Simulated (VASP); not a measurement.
TaMo2Au2:

```
Ta Mo Au
1.0
    -2.17533    2.17533    4.98519
     2.17533   -2.17533    4.98519
     2.17533    2.17533   -4.98519
Ta Mo Au
1 2 2
Direct
  0.00000 0.00000 0.00000
  0.61500 0.61500 0.00000
  0.38500 0.38500 0.00000
  0.75000 0.25000 0.50000
  0.25000 0.75000 0.50000
```

The cell was generated, and may not be a known phase.

| Property | Result |
| --- | --- |
| Program | VASP 6.6.1 |
| Task | relaxation of cell and atoms |
| Functional | PBE |
| Potentials or basis | VASP PAW PBE potentials, release 64 (Ta_pv, Mo_sv, Au) |
| Cutoff | 600 eV |
| k mesh | 6 × 6 × 6 |
| Occupations | gaussian, width 0.1 eV |
| Spin | no spin polarisation |

At the start: pressure 5.2 GPa; volume 18.87 Å³/atom.

**Question.** Where does the relaxation end?

**Answer.** Over 20 steps the energy falls by 380.8 meV/atom and the volume is 18.73 Å³/atom (-0.8 %); space group I4/mmm (No. 139, to 0.1 Å) before and after.

Step by step:
| step | energy change (eV) | largest force (eV/Å) | pressure (GPa) | volume (Å³) |
| --- | --- | --- | --- | --- |
| 1 | 0.0000 | 3.6140 | 5.18 | 94.36 |
| 2 | 0.0148 | 4.2513 | -5.24 | 102.94 |
| 3 | -0.4112 | 0.3712 | -2.60 | 98.71 |
| 4 | -0.7064 | 0.9223 | 0.51 | 96.47 |
| 5 | -0.8623 | 5.3225 | 8.81 | 91.84 |
| 6 | -0.8903 | 3.9963 | 6.21 | 93.11 |
| 7 | -0.9432 | 3.9720 | 6.19 | 92.97 |
| 8 | -1.0910 | 3.9520 | 6.29 | 92.53 |
| 9 | -1.3223 | 4.0692 | 7.25 | 91.49 |
| 10 | -1.4326 | 4.6117 | 12.69 | 88.82 |
| 11 | -1.6764 | 2.9441 | 8.61 | 90.13 |
| 12 | -1.8847 | 0.7617 | 2.50 | 92.48 |
| 13 | -1.9004 | 0.1689 | 0.70 | 93.26 |
| 14 | -1.9007 | 0.0816 | 0.42 | 93.39 |
| 15 | -1.9012 | 0.0857 | 0.33 | 93.44 |
| 16 | -1.9023 | 0.0974 | 0.06 | 93.58 |
| 17 | -1.9029 | 0.1218 | -0.45 | 93.87 |
| 18 | -1.9035 | 0.0888 | -0.37 | 93.79 |
| 19 | -1.9039 | 0.0433 | -0.23 | 93.69 |
| 20 | -1.9040 | 0.0216 | -0.19 | 93.64 |

Final structure:
```
CELL_PARAMETERS angstrom
-1.90807 1.90807 6.43011
1.90807 -1.90807 6.43011
1.90807 1.90807 -6.43011
ATOMIC_POSITIONS crystal
Ta 0.00000 0.00000 0.00000
Mo 0.58750 0.58750 0.00000
Mo 0.41250 0.41250 0.00000
Au 0.75000 0.25000 0.50000
Au 0.25000 0.75000 0.50000
```

Caveat: a cell axis changed by over 15 % at a fixed basis, so the end point is rough.

The PBE cell relaxation behind this (5 atoms in its input) took 35 min (wall time) on one MPI rank of Intel Xeon Platinum 8559C (Emerald Rapids). Launch command: `mpirun -np 1 vasp_std > vasp.out`. The host was shared with other jobs.
